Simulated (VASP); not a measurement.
The system is HfBe.

```
Hf Be
1.0
     1.65137   -5.02725    0.00000
     1.65137    5.02725    0.00000
     0.00000    0.00000    3.72928
Hf Be
2 2
Cartesian
  1.6514 -3.5086 2.7970
  1.6514 3.5086 0.9323
  1.6514 -0.6059 2.7970
  1.6514 0.6059 0.9323
```

Base run:

```yaml
Program: VASP 6.6.1
Functional: r2SCAN
Potentials_or_basis: VASP PAW PBE potentials, release 64 (Hf_pv, Be)
Cutoff: 520 eV
k_mesh: 10 × 10 × 8
Occupations: gaussian, width 0.1 eV
Spin: no spin polarisation
```

Its results: pressure 0.3 GPa; largest force 0.081 eV/Å.

**Question.** After a change of settings the same cell gave: pressure -7.3 GPa; largest force 2.518 eV/Å. Which change was it?
A. k mesh from 10 × 10 × 8 to 1 × 1 × 1
B. k mesh from 10 × 10 × 8 to 2 × 2 × 2; further incar settings from ALGO = Normal; EDIFF = 1e-06; NBANDS = 20 to ALGO = Normal; EDIFF = 1e-07; NBANDS = 20
C. k mesh from 10 × 10 × 8 to 6 × 6 × 4
D. k mesh from 10 × 10 × 8 to 8 × 8 × 8

**Answer.** A.

Caveats: some runs use coarse meshes; the PAW data sets were made with another functional, which shifts forces and pressure a little.

Time and hardware: 8 timed runs behind this (r2SCAN single point; inputs of 4 atoms) needed 58 s to 14 min of wall time each (median 4.3 min), on one MPI rank of Intel Xeon Platinum 8259CL (Skylake/Cascade Lake). Launch command of the longest: `mpirun -np 1 vasp_std > vasp.out`. The hosts were shared with other jobs, which can slow a run.
